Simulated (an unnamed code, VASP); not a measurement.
**Two plane-wave programs on WF3**

```
CELL_PARAMETERS angstrom
3.71721 0.00000 0.00000
0.00000 3.71721 0.00000
0.00000 0.00000 3.76973
ATOMIC_POSITIONS crystal
W 0.00000 0.00000 0.00000
F 0.50000 0.50000 0.00000
F 0.00000 0.50000 0.50000
F 0.50000 0.00000 0.50000
```

Change from the starting cell: species swapped into the SrPb3 type (P4/mmm, No. 123).

Alike in both runs: task relaxation of cell and atoms; functional PBE; k mesh 6 × 6 × 6; occupations gaussian, width 0.1 eV; collinear spin.

|  | VASP | unnamed code |
| --- | --- | --- |
| version | VASP 6.6.1 | unnamed code |
| potentials or method | VASP PAW PBE potentials, release 64 (W_sv, F), cutoff 600 eV | scalar-relativistic, plane waves, PAW |
| valence electrons in the cell | 35 | 35 |

|  | VASP | unnamed code | unnamed code less VASP |
| --- | --- | --- | --- |
| gap on the k mesh at the Fermi level, each at its own relaxed structure (eV) | none | none | - |
| net moment per atom (μB) | 0.72 | 0.72 | 0.000 |
| size of the moment on the site where the two differ most (μB) | 2.42 | 1.95 | -0.469 |
| relaxed volume (Å³/atom) | 10.23 | 10.22 | -0.019 |
| relaxed cell length with the largest relative difference (Å) | 3.446 | 3.444 | -0.0022 |

Site moments also hang on the region over which each program counts them. A gap of «none» marks a metal or a gap that the smearing closes. The unnamed code's warnings: no starting moments.

Spin-orbit coupling is off throughout. Noted on VASP's run: the volume moved by over 15 %; too few bands were computed for a metal, which touches its energy and stress.

Run times:

- unnamed code: 92 s of wall time on 1 thread of an Intel Xeon at 2.5 GHz (Skylake/Cascade Lake), started by `dft run input.yaml --threads 1 --pin off --max-ram 2560MiB --backend cpu --events-out ev --progress --plain --runs-dir out`.

Each run was timed once on a host shared with other jobs, which can slow it. The unnamed code's time covers its whole relaxation, of 7 steps. The unnamed code was a development build. These times show the scale of the cost.
